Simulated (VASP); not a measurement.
# BaO (Fm-3m) in VASP: settings compared

The runs below take BaO through single point, with r2SCAN+D4, RPBE.

Program: VASP 6.6.1. These are calculated values, not measurements. Logs are shortened: lines on timing, memory, paths and dates and some standing lists are left out, and cuts for length are marked.

## (1) The cell of the first run

Symmetry: Fm-3m, No. 225, cubic system. The conventional cell has a = 5.531 Å, b = 5.531 Å, c = 5.531 Å, α = 90.00°, β = 90.00°, γ = 90.00°. Within 3.6 Å of Ba (site symmetry m-3m) lie 6 O at 2.77 Å. O (site symmetry m-3m) has 6 Ba at 2.77 Å within 3.6 Å.

## (2) Single point, r2SCAN+D4

Contents of POSCAR:

```
BaO
1.0
    3.9111948137      0.0000000000      0.0000000000
    1.9555974069      3.3871940678      0.0000000000
    1.9555974069      1.1290646893      3.1934771927
Ba O
1 1
Direct
    0.0000000000      0.0000000000      0.0000000000
    0.5000000000      0.5000000000      0.5000000000
```

Contents of INCAR.step1:

```
SYSTEM = BaO
PREC = Accurate
ENCUT = 1480
ISMEAR = 0
SIGMA = 0.01
LREAL = .FALSE.
LASPH = .TRUE.
NELM = 120
NBANDS = 15
GGA = PE
ALGO = Normal
EDIFF = 1E-5
LWAVE = .TRUE.
LCHARG = .FALSE.
GGA_COMPAT = .FALSE.
```

Contents of INCAR.step2:

```
SYSTEM = BaO
PREC = Accurate
ENCUT = 1480
EDIFF = 1E-6
ISMEAR = 0
SIGMA = 0.01
LREAL = .FALSE.
LASPH = .TRUE.
NELM = 120
ALGO = Normal
ISIF = 2
LWAVE = .FALSE.
LCHARG = .FALSE.
METAGGA = R2SCAN
LMIXTAU = .TRUE.
IVDW = 13
VDW_S6 = 1.0
VDW_S8 = 0.6018749
VDW_A1 = 0.51559235
VDW_A2 = 5.77342911
NBANDS = 15
ISTART = 1
GGA_COMPAT = .FALSE.
```

Contents of KPOINTS:

```
regular mesh
0
G
  8 8 8
  0 0 0
```

Potentials or basis: VASP PAW PBE potentials, release 64 (Ba_sv, O_h).

Launch:

```
$ cat potpaw_PBE.64/Ba_sv/POTCAR potpaw_PBE.64/O_h/POTCAR > POTCAR
$ cp INCAR.step1 INCAR
$ mpirun -np 1 vasp_std > vasp.out
$ cp INCAR.step2 INCAR
$ mpirun -np 1 vasp_std > vasp.out
```

OUTCAR:

```text
SYSTEM = BaO
   PREC = Accurate
   ENCUT = 1480
   EDIFF = 1E-6
   ISMEAR = 0
   LREAL = .FALSE.
   LASPH = .TRUE.
   NELM = 120
   ISIF = 2
   METAGGA = R2SCAN
   IVDW = 13
   ISTART = 1

 ion  position               nearest neighbor table
   1  0.000  0.000  0.000-   2 2.77   2 2.77   2 2.77   2 2.77   2 2.77   2 2.77
   2  0.500  0.500  0.500-   1 2.77   1 2.77   1 2.77   1 2.77   1 2.77   1 2.77

  LATTYP: Found a face centered cubic cell.
 ALAT       =     5.5312647506

  Lattice vectors:

 A1 = (   3.9111948137,   0.0000000000,   0.0000000000)
 A2 = (   1.9555974069,   3.3871940678,   0.0000000000)
 A3 = (   1.9555974069,   1.1290646893,   3.1934771927)

Analysis of symmetry for initial positions (statically):
=====================================================================
 Subroutine PRICEL returns:
 Original cell was already a primitive cell.

 Routine SETGRP: Setting up the symmetry group for a
 face centered cubic supercell.

 Subroutine GETGRP returns: Found 48 space group operations
 (whereof 48 operations were pure point group operations)
 out of a pool of 48 trial point group operations.

The static configuration has the point symmetry O_h .

Analysis of symmetry for dynamics (positions and initial velocities):
=====================================================================
 Subroutine PRICEL returns:
 Original cell was already a primitive cell.

 Routine SETGRP: Setting up the symmetry group for a
 face centered cubic supercell.

 Subroutine GETGRP returns: Found 48 space group operations
 (whereof 48 operations were pure point group operations)
 out of a pool of 48 trial point group operations.

The dynamic configuration has the point symmetry O_h .

 Subroutine INISYM returns: Found 48 space group operations
 (whereof 48 operations are pure point group operations),
 and found     1 'primitive' translations

----------------------------------------------------------------------------------------

                                     Primitive cell

  volume of cell :      42.3071

  direct lattice vectors                    reciprocal lattice vectors
     3.911194814  0.000000000  0.000000000     0.255676346 -0.147614807 -0.104379431
     1.955597407  3.387194068  0.000000000     0.000000000  0.295229615 -0.104379431
     1.955597407  1.129064689  3.193477193     0.000000000  0.000000000  0.313138294

  length of vectors
     3.911194814  3.911194814  3.911194814     0.313138294  0.313138294  0.313138294

  position of ions in fractional coordinates (direct lattice)
     0.000000000  0.000000000  0.000000000
     0.500000000  0.500000000  0.500000000

  ion indices of the primitive-cell ions
   primitive index   ion index
                 1           1
                 2           2

----------------------------------------------------------------------------------------

 KPOINTS: regular mesh

Automatic generation of k-mesh.
 Grid dimensions read from file:
 generate k-points for:    8    8    8

 Generating k-lattice:

  Cartesian coordinates                     Fractional coordinates (reciprocal lattice)
     0.031959543 -0.018451851 -0.013047429     0.125000000  0.000000000  0.000000000
     0.000000000  0.036903702 -0.013047429     0.000000000  0.125000000  0.000000000
     0.000000000  0.000000000  0.039142287     0.000000000  0.000000000  0.125000000

  Length of vectors
     0.039142287  0.039142287  0.039142287

  Shift w.r.t. Gamma in fractional coordinates (k-lattice)
     0.000000000  0.000000000  0.000000000

 Subroutine IBZKPT returns following result:
 ===========================================

 Found     29 irreducible k-points:

 Following reciprocal coordinates:
            Coordinates               Weight
  0.000000  0.000000  0.000000      1.000000
  0.125000  0.000000 -0.000000      8.000000
  0.250000  0.000000 -0.000000      8.000000
  0.375000  0.000000  0.000000      8.000000
  0.500000  0.000000 -0.000000      4.000000
  0.125000  0.125000  0.000000      6.000000
[... 16 lines left out ...]
  0.500000  0.250000  0.125000     48.000000
 -0.375000  0.250000  0.125000     24.000000
 [... further k-points ...]
   k-points           NKPTS =     29   k-points in BZ     NKDIM =     29   number of bands    NBANDS=     15
   number of dos      NEDOS =    301   number of ions     NIONS =      2
   total plane-waves  NPLWV = 125000
   dimension x,y,z NGX =    50 NGY =   50 NGZ =   50
   dimension x,y,z NGXF=   100 NGYF=  100 NGZF=  100
   ions per type =               1   1
   NGX,Y,Z   is equivalent  to a cutoff of  21.25, 21.25, 21.25 a.u.
   NGXF,Y,Z  is equivalent  to a cutoff of  42.51, 42.51, 42.51 a.u.
 SYSTEM =  BaO
   PREC   = accura    normal or accurate (medium, high low for compatibility)
   ISTART =      1    job   : 0-new  1-cont  2-samecut
   ICHARG =      0    charge: 1-file 2-atom 10-const
   ISPIN  =      1    spin polarized calculation?
   LNONCOLLINEAR =      F non collinear calculations
   LSORBIT =      F    spin-orbit coupling
   LASPH  =      T    aspherical Exc in radial PAW
   ENCUT  = 1480.0 eV 108.78 Ry   10.43 a.u.  12.27 12.27 12.27*2*pi/ulx,y,z
   NELM   =    120;   NELMIN=  2; NELMDL=  0     # of ELM steps
   EDIFF  = 0.1E-05   stopping-criterion for ELM
   LREAL  =      F    real-space projection
   EDIFFG = 0.1E-04   stopping-criterion for IOM
   NSW    =      0    number of steps for IOM
   IBRION =     -1    ionic relax: 0-MD 1-quasi-New 2-CG
   NFREE  =      0    steps in history (QN), initial steepest desc. (CG)
   ISIF   =      2    stress and relaxation
   ISYM   =      2    0-nonsym 1-usesym 2-fastsym
   POTIM  = 0.5000    time-step for ionic-motion
   TEBEG  =    0.0;   TEEND  =   0.0 temperature during run
   PSTRESS=    0.0 pullay stress
   NELECT =      16.0000    total number of electrons
   NUPDOWN=      -1.0000    fix difference up-down
   EMIN   =  10.00;   EMAX   =-10.00  energy-range for DOS
   EFERMI =   0.00;   METHOD = LEGACY
   ISMEAR =     0;   SIGMA  =   0.01  broadening in eV -4-tet -1-fermi 0-gaus
   EFERMI_NEDOS =   21; number of points for ismear=-14 and -15
   IALGO  =     38    algorithm
   IMIX   =      4    mixing-type and parameters
     AMIX     =   0.40;   BMIX     =  1.00
     AMIX_MAG =   1.60;   BMIX_MAG =  1.00
  volume/ion in A,a.u.               =      21.15       142.75
  Fermi-wavevector in a.u.,A,eV,Ry     =   1.183887  2.237223 19.069779  1.401589
  Thomas-Fermi vector in A             =   2.320113
   LORBIT       =      0    0 simple, 1 ext, 2 COOP (PROOUT), +10 PAW based schemes
   METAGGA = R2SCAN    functional components
   LHFCALC =     F    Hartree Fock is set to
   AEXX    =    0.0000 exact exchange contribution
   IVDW    =    13    specifies the selected vdW correction
   LEPSILON=     F    determine dielectric tensor
   LRPA    =     F    only Hartree local field effects (RPA)
 non-spin polarized calculation
 Gauss-broadening in eV      SIGMA  =   0.01
  energy-cutoff  :     1480.00
  volume of cell :       42.31
 maximum number of plane-waves:      5577
 NGX is ok and might be reduce to    50

 number of electron      16.0000000 magnetization

 Free energy of the ion-electron system (eV)
  ---------------------------------------------------
  ext. energy  EPLUGINS =         0.00000000
  ---------------------------------------------------
  free energy    TOTEN  =       -37.83005607 eV

  energy without entropy =      -37.83005607  energy(sigma->0) =      -37.83005607

 E-fermi :   1.9732     XC(G=0): -10.1885

 val. band max:        1.8616169693   @ k =   0.5000   0.5000   0.0000
 cond. band min:       4.1573943576   @ k =   0.5000   0.5000   0.0000
 fundamental gap:      2.2957773883
 Fermi energy:         1.9732246472

 k-point     1 :       0.0000    0.0000    0.0000
  band No.  band energies     occupation
      1     -24.8156      2.00000
      2     -14.1347      2.00000
      3      -8.8871      2.00000
      4      -8.8871      2.00000
      5      -8.8871      2.00000
      6       1.4777      2.00000
      7       1.4777      2.00000
      8       1.4777      2.00000
      9       6.0097      0.00000
     10       6.9840      0.00000
     11       6.9840      0.00000
     12       6.9840      0.00000
     13       9.4385      0.00000
     14       9.4385      0.00000
     15      12.2451      0.00000

 k-point     2 :       0.1250    0.0000   -0.0000
  band No.  band energies     occupation
      1     -24.7769      2.00000
      2     -14.2363      2.00000
      3      -8.9313      2.00000
      4      -8.9049      2.00000
      5      -8.9049      2.00000
      6       1.1635      2.00000
      7       1.2798      2.00000
      8       1.2798      2.00000
      9       6.6090      0.00000
     10       6.8754      0.00000
     11       7.2813      0.00000
     12       7.2813      0.00000
     13       9.8459      0.00000
     14       9.8459      0.00000
     15      13.2422      0.00000

 k-point     3 :       0.2500    0.0000   -0.0000
  band No.  band energies     occupation
      1     -24.6813      2.00000
      2     -14.4837      2.00000
      3      -9.0310      2.00000
      4      -8.9467      2.00000
      5      -8.9467      2.00000
      6       0.5558      2.00000
      7       0.8544      2.00000
      8       0.8544      2.00000
      9       6.7188      0.00000
     10       8.0859      0.00000
     11       8.0859      0.00000
     12       8.2450      0.00000
     13      10.8617      0.00000
     14      10.8617      0.00000
     15      15.3965      0.00000

 k-point     4 :       0.3750    0.0000    0.0000
  band No.  band energies     occupation
      1     -24.5821      2.00000
      2     -14.7337      2.00000
      3      -9.1216      2.00000
      4      -8.9871      2.00000
      5      -8.9871      2.00000
      6       0.0587      2.00000
      7       0.4834      2.00000
      8       0.4834      2.00000
      9       6.9846      0.00000
     10       9.0617      0.00000
     11       9.0617      0.00000
     12       9.8724      0.00000
     13      12.1413      0.00000
     14      12.1413      0.00000
     15      16.4884      0.00000
[... 307 lines left out ...]
 k-point    22 :       0.3750    0.2500    0.1250
  band No.  band energies     occupation
      1     -24.6129      2.00000
      2     -14.5249      2.00000
      3      -9.3145      2.00000
      4      -9.1537      2.00000
      5      -9.0314      2.00000
      6       0.3966      2.00000
      7       0.8391      2.00000
      8       1.4422      2.00000
      9       5.8577      0.00000
     10       8.1331      0.00000
     11       8.9852      0.00000
     12       9.3958      0.00000
     13      11.1291      0.00000
     14      11.8670      0.00000
     15      16.8846      0.00000

 k-point    23 :       0.5000    0.2500    0.1250
  band No.  band energies     occupation
      1     -24.5349      2.00000
      2     -14.6381      2.00000
      3      -9.5035      2.00000
      4      -9.3828      2.00000
      5      -9.0165      2.00000
      6       0.4139      2.00000
      7       0.6486      2.00000
      8       1.2875      2.00000
      9       6.3693      0.00000
     10       8.3291      0.00000
     11       9.8055      0.00000
     12       9.9340      0.00000
     13      12.0693      0.00000
     14      13.5196      0.00000
     15      15.5655      0.00000

 k-point    24 :      -0.3750    0.2500    0.1250
  band No.  band energies     occupation
      1     -24.5019      2.00000
      2     -14.6860      2.00000
      3      -9.5406      2.00000
      4      -9.5151      2.00000
      5      -9.0100      2.00000
      6       0.3055      2.00000
      7       0.9157      2.00000
      8       0.9752      2.00000
      9       7.1061      0.00000
     10       7.7449      0.00000
     11      10.2535      0.00000
     12      10.3560      0.00000
     13      12.6344      0.00000
     14      14.3105      0.00000
     15      14.9476      0.00000

 [... further k-points ...]

------------------------ aborting loop because EDIFF is reached ----------------------------------------

  DFT-D4 for vdW energy calculation

  Edisp (eV):   -0.13454

  FORCE on cell =-STRESS in cart. coord.  units (eV):
  Direction    XX          YY          ZZ          XY          YZ          ZX
  --------------------------------------------------------------------------------------
  -------------------------------------------------------------------------------------
  Total       0.44057     0.44057     0.44057     0.00000     0.00000     0.00000
  in kB      16.68436    16.68436    16.68436     0.00000     0.00000     0.00000
  external pressure =       16.68 kB  Pullay stress =        0.00 kB

 VOLUME and BASIS-vectors are now :
 -----------------------------------------------------------------------------
  energy-cutoff  :     1480.00
  volume of cell :       42.31
      direct lattice vectors                 reciprocal lattice vectors
     3.911194814  0.000000000  0.000000000     0.255676346 -0.147614807 -0.104379431
     1.955597407  3.387194068  0.000000000     0.000000000  0.295229615 -0.104379431
     1.955597407  1.129064689  3.193477193     0.000000000  0.000000000  0.313138294

 POSITION                                       TOTAL-FORCE (eV/Angst)
 -----------------------------------------------------------------------------------
      0.00000      0.00000      0.00000         0.000000      0.000000      0.000000
      3.91119      2.25813      1.59674        -0.000000     -0.000000      0.000000
 -----------------------------------------------------------------------------------
    total drift:                                0.000000      0.000000      0.000000

  FREE ENERGIE OF THE ION-ELECTRON SYSTEM (eV)
  ---------------------------------------------------
  free  energy   TOTEN  =       -37.9645935312 eV

  energy  without entropy=      -37.9645935312  energy(sigma->0) =      -37.96459353
```

Run time: 8.2 min. Hardware: 1 thread of Intel Xeon Platinum 8259CL at 2.50GHz (Skylake/Cascade Lake), shared host; peak memory 0.46 GiB.

What came out:

```
Free energy                : -37.9646 eV
Pressure                   : 1.7 GPa
Band gap on the k mesh     : 2.30 eV
Dispersion energy per atom : -0.067 eV
```

Caveat: the PAW data sets were made with another functional, which shifts forces and pressure a little; spin-orbit coupling is left out, which moves the levels of the heavy elements.

## (3) Single point, RPBE

This run uses another cell than the first one, of 22.42 Å³/atom.

Contents of INCAR:

```
SYSTEM = BaO
ALGO = Normal
EDIFF = 1E-6
ENCUT = 1340
GGA = RP
GGA_COMPAT = .False.
ISIF = 2
ISMEAR = 0
LASPH = .True.
LCHARG = .False.
LREAL = .False.
LWAVE = .False.
NBANDS = 15
NELM = 120
PREC = Accurate
SIGMA = 0.01
```

Contents of KPOINTS:

```
k-points
0
Gamma
  8 8 8
  0 0 0
```

Contents of POSCAR:

```
BaO
1.0
    3.9876059831      0.0000000000      0.0000000000
    1.9938029915      3.4533680816      0.0000000000
    1.9938029915      1.1511226939      3.2558666513
Ba O
1 1
Direct
    0.0000000000      0.0000000000      0.0000000000
    0.5000000000      0.5000000000      0.5000000000
```

Potentials or basis: VASP PAW PBE potentials, release 64 (Ba_sv, O_h).

Launch:

```
$ cat potpaw_PBE.64/Ba_sv/POTCAR potpaw_PBE.64/O_h/POTCAR > POTCAR
$ mpirun -np 1 vasp_std > vasp.out
```

Run time: 75 s. Hardware: 1 thread of AMD EPYC 7R13 (Zen 3), shared host; peak memory 0.33 GiB.

Results (log left out):

```
Free energy            : -11.1457 eV
Pressure               : 1.4 GPa
Band gap on the k mesh : 2.25 eV
```

Levels at points of the mesh, in eV from the valence-band top:
| k point | band 5 | band 6 | band 7 | band 8 | band 9 | band 10 | band 11 | band 12 |
| --- | --- | --- | --- | --- | --- | --- | --- | --- |
| (0.00, 0.00, 0.00) | -10.65 | -0.20 | -0.20 | -0.20 | 3.53 | 4.75 | 4.75 | 4.75 |
| (0.50, 0.00, 0.00) | -10.75 | -1.74 | -1.23 | -1.23 | 4.95 | 7.01 | 7.01 | 8.08 |
| (0.50, 0.50, 0.00) | -11.12 | -0.08 | -0.08 | 0.00 | 2.25 | 5.80 | 8.59 | 9.26 |

Caveat: the PAW data sets were made with another functional, which shifts forces and pressure a little; spin-orbit coupling is left out, which moves the levels of the heavy elements. As with any semilocal functional, this RPBE gap is likely too small.
